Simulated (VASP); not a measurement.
**WS2: relaxation of the atoms with PBE+D3(BJ)**

WS2, a slab with vacuum:

```
S W
1.0
     3.22293    0.00000    0.00000
    -1.61147    2.79114    0.00000
     0.00000    0.00000   32.29053
S W
2 1
Direct
  0.33333 0.66667 0.45120
  0.33333 0.66667 0.54881
  0.66667 0.33333 0.50001
```

This cell differs from its parent crystal: biaxial strain +0.020.

- Program: VASP 6.6.1
- Task: relaxation of the atoms
- Functional: PBE
- Dispersion: D3(BJ)
- Potentials or basis: VASP PAW PBE potentials, release 64 (S, W_sv)
- Cutoff: 520 eV
- k mesh: 12 × 12 × 1
- Occupations: gaussian, width 0.02 eV
- Spin: no spin polarisation
- Dipole correction: yes
- Further INCAR settings: ALGO = Normal; EDIFF = 1e-06; IBRION = 2; EDIFFG = -0.01; NSW = 60

```
Energy gained by relaxing  : 3.1 meV/atom
Ionic steps                : 3
Band gap on the k mesh     : 1.54 eV (least direct gap 1.66 eV)
Dispersion energy per atom : -0.299 eV
```

Step by step:
| step | energy change (eV) | largest force (eV/Å) | pressure (GPa) |
| --- | --- | --- | --- |
| 1 | 0.0000 | 0.4148 | -1.12 |
| 2 | -0.0091 | 0.0347 | -0.74 |
| 3 | -0.0092 | 0.0007 | -0.71 |

Final structure:
```
S W
1.0
     3.22293    0.00000    0.00000
    -1.61147    2.79114    0.00000
     0.00000    0.00000   32.29053
S W
2 1
Cartesian
  0.0000 1.8608 14.5913
  0.0000 1.8608 17.6996
  1.6115 0.9304 16.1455
```

Levels at points of the mesh, in eV from the valence-band top:
```
           k point  band 9  band 10  band 11  band 12  band 13  band 14  band 15  band 16  band 17
(0.00, 0.00, 0.00)   -3.03    -2.07    -1.82    -1.82     0.00     2.69     2.69     2.89     2.89
(0.50, 0.00, 0.00)   -4.46    -3.53    -2.12    -1.49    -0.99     2.58     3.05     3.93     4.57
```

Run time: 2.2 min on 1 thread of Oxide Virtual Turin-like Processor (shared host), peak memory 0.4 GiB.

Caveat: the cell differs from its parent crystal (biaxial strain +0.020); spin-orbit coupling is left out, which moves the levels of the heavy elements.
